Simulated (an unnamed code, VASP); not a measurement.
TaAs: VASP beside the unnamed code

The input INCAR:

```
SYSTEM = TaAs
ALGO = Normal ; EDIFF = 1E-6
ENCUT = 520 ; ISIF = 2
ISMEAR = -1 ; LASPH = .TRUE.
LCHARG = .FALSE. ; LDAU = .TRUE.
LDAUJ = 0 0 ; LDAUL = 2 -1
LDAUPRINT = 1 ; LDAUTYPE = 2
LDAUU = 4 0 ; LMAXMIX = 4
LREAL = .FALSE. ; LWAVE = .FALSE.
NBANDS = 24 ; NELM = 150
PREC = Accurate ; SIGMA = 0.05
```

Contents of KPOINTS:

```
k-points
0
G
  11 11 11
  0 0 0
```

POSCAR

```
TaAs
1.0
   -1.7218133622      1.7218133622      5.8679415361
    1.7218133622     -1.7218133622      5.8679415361
    1.7218133622      1.7218133622     -5.8679415361
Ta As
2 2
Direct
    0.4999673000      0.4999673000      0.0000000000
    0.2499673000      0.7499673000      0.5000000000
    0.0826321200      0.0826321200      0.0000000000
    0.8326321200      0.3326321200      0.5000000000
```

input.yaml

```yaml
crystal:
  lattice:
    - [-1.7218133622, 1.7218133622, 5.8679415361]
    - [1.7218133622, -1.7218133622, 5.8679415361]
    - [1.7218133622, 1.7218133622, -5.8679415361]
  atoms:
    - { symbol: Ta, position: [0.4999673, 0.4999673, 0.0] }
    - { symbol: Ta, position: [0.2499673, 0.7499673, 0.5] }
    - { symbol: As, position: [0.08263212, 0.08263212, 0.0] }
    - { symbol: As, position: [0.83263212, 0.33263212, 0.5] }
hamiltonian:
  xc: lda
  pseudopotentials: { kind: paw }
  hubbard: { sites: [{ species: Ta, l: d, u_eff: 4.0 }] }
kpoints:
  mp_grid: { grid: [11, 11, 11] }
  band_path:
    path:
      - [[0.0, 0.0, 0.0], [-0.5, 0.5, 0.0], [-0.5, 0.5, -0.0430497462], [-0.2715248731, 0.2715248731, -0.2715248731], [0.0, 0.0, 0.0], [0.5, 0.5, -0.5], [0.2715248731, 0.7284751269, -0.7284751269], [0.0, 0.5, -0.5], [-0.25, 0.75, -0.25], [0.0430497462, 0.9569502538, -0.5], [0.5, 0.5, -0.5]]
      - [[-0.5, 0.5, 0.0], [-0.25, 0.75, -0.25]]
    npoints: 14
scf:
  occupations: { method: fermi_dirac, width: 0.05 }
  n_extra_bands: 10
output:
  forces: true
  stress: true
  eigenvalues: true
  fatbands: true
```

Alike in both runs: functional LDA; k mesh 11 × 11 × 11; occupations fermi-dirac, width 0.05 eV; no spin polarisation; Hubbard terms Ta d U = 4.0 eV.

|  | VASP | unnamed code |
| --- | --- | --- |
| version | VASP 6.6.1 | unnamed code |
| potentials or method | VASP PAW LDA potentials, release 64 (Ta_pv, As) | unnamed-code PAW |
| plane-wave cutoff (eV) | 520 | 420 |
| valence electrons in the cell | 32 | 56 |
| task | single point | band structure |

The unnamed code gave:

| Item | Value |
| --- | --- |
| gap on the k mesh at the Fermi level (eV) | none |
| pressure (GPa) | -5.4 |
| traceless stress, the component that is largest in VASP (GPa) | 0.15 |
| rms of the force components (eV/Å) | 0.004 |

Q: Which values does VASP return?

A: gap on the k mesh at the Fermi level (eV): none; pressure (GPa): -0.3; traceless stress, the component that is largest in VASP (GPa): -0.47; rms of the force components (eV/Å): 0.012.

LDA's correlation is that of Perdew and Zunger in VASP and of Perdew and Wang (1992) in the unnamed code. The programs project onto different local orbitals, so the same U acts differently, and such runs can settle in different states. Atom by atom the forces differ by 0.009 eV/Å (rms over components). A gap of «none» marks a metal or a gap that the smearing closes. VASP's potentials hold 32 valence electrons a cell and the unnamed code's 56, so a difference there can come from the potentials and not from the codes.

Spin-orbit coupling is off throughout.

How long it took:

- unnamed code: 36 s of wall time on 2 threads of an Arm Neoverse V2, started by `dft run input.yaml --threads 2 --pin off --max-ram 5632MiB --backend cpu --events-out ev --progress --plain --runs-dir out`.

Each run was timed once on a host shared with other jobs, which can slow it. A run may also have computed things that aren't shown. The unnamed code was a development build. These times show the scale of the cost.
